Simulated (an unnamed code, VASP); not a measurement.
## One calculation of AlB2Ru3, two programs

INCAR

```
ALGO = Fast
EDIFF = 1E-6
EDIFFG = -0.01
ENCUT = 600
GGA = PE
IBRION = 2
ISIF = 3
ISMEAR = 0
LASPH = True
LCHARG = False
LREAL = False
LWAVE = False
NELM = 100
NSW = 100
PREC = Accurate
SIGMA = 0.1
```

The input KPOINTS:

```
k-points
0
Gamma
  10 10 6
```

File POSCAR:

```
AlB2Ru3
1.0
    3.8332263781      0.0000000000      0.0000000000
    0.0000000000      3.8332263781      0.0000000000
    0.0000000000      0.0000000000      7.1811454683
Al B Ru
1 2 3
Direct
    0.5000000000      0.5000000000      0.0000000000
    0.5000000000      0.0000000000      0.5000000000
    0.0000000000      0.5000000000      0.5000000000
    0.0000000000      0.0000000000      0.5000000000
    0.0000000000      0.0000000000      0.8457348657
    0.0000000000      0.0000000000      0.1542651343
```

Input for the unnamed code:

```yaml
crystal:
  lattice:
    - [3.8332263781, 0.0, 0.0]
    - [0.0, 3.8332263781, 0.0]
    - [0.0, 0.0, 7.1811454683]
  atoms:
    - { symbol: Al, position: [0.5, 0.5, 0.0] }
    - { symbol: B, position: [0.5, 0.0, 0.5] }
    - { symbol: B, position: [0.0, 0.5, 0.5] }
    - { symbol: Ru, position: [0.0, 0.0, 0.5] }
    - { symbol: Ru, position: [0.0, 0.0, 0.8457348657] }
    - { symbol: Ru, position: [0.0, 0.0, 0.1542651343] }
basis:
  ecutwfc: 420
kpoints:
  mp_grid: { grid: [10, 10, 6] }
hamiltonian:
  xc: pbe
scf:
  occupations: { method: gaussian, width: 0.1 }
output:
  forces: true
  stress: true
  eigenvalues: true
  write_density: true
  write_potential: true
  elf: true
  volumetric_format: npy
relax:
  adjacent_minimum: "off"
  f_tol: 0.01
  max_steps: 80
  cell: { stress_tol: 0.05 }
```

Alike in both runs: task relaxation of cell and atoms; functional PBE; k mesh 10 × 10 × 6; occupations gaussian, width 0.1 eV; no spin polarisation.

|  | VASP | unnamed code |
| --- | --- | --- |
| version | VASP 6.6.1 | unnamed code |
| potentials or method | VASP PAW PBE potentials, release 64 (Al, B, Ru_pv) | scalar-relativistic, plane waves, PAW |
| plane-wave cutoff (eV) | 600 | 420 |
| valence electrons in the cell | 51 | 57 |

|  | VASP | unnamed code | unnamed code less VASP |
| --- | --- | --- | --- |
| gap on the k mesh at the Fermi level, each at its own relaxed structure (eV) | none | none | - |
| relaxed volume (Å³/atom) | 17.63 | 17.63 | -0.001 |
| relaxed length of the cell vector where the two differ most in proportion (Å) | 7.191 | 7.181 | -0.0091 |

A gap of «none» marks a metal or a gap that the smearing closes. VASP's potentials hold 51 valence electrons a cell and the unnamed code's 57, so a difference there can come from the potentials and not from the codes.

Cost of the runs:

|  | unnamed code | VASP |
| --- | --- | --- |
| wall time | 81 s | not given |
| run on | 1 thread | 1 core |
| processor | Arm Neoverse V2 | AMD EPYC 9R45 (Zen 5) |
| launch command | `dft run input.yaml --threads 1 --pin off --max-ram 2560MiB --backend cpu --events-out ev --progress --plain --runs-dir out` | `mpirun -np 1 vasp_std > vasp.out` |

Each run was timed once on a shared host, so it is rough. The unnamed code's time covers its whole relaxation, of 5 steps. The unnamed code was a development build.
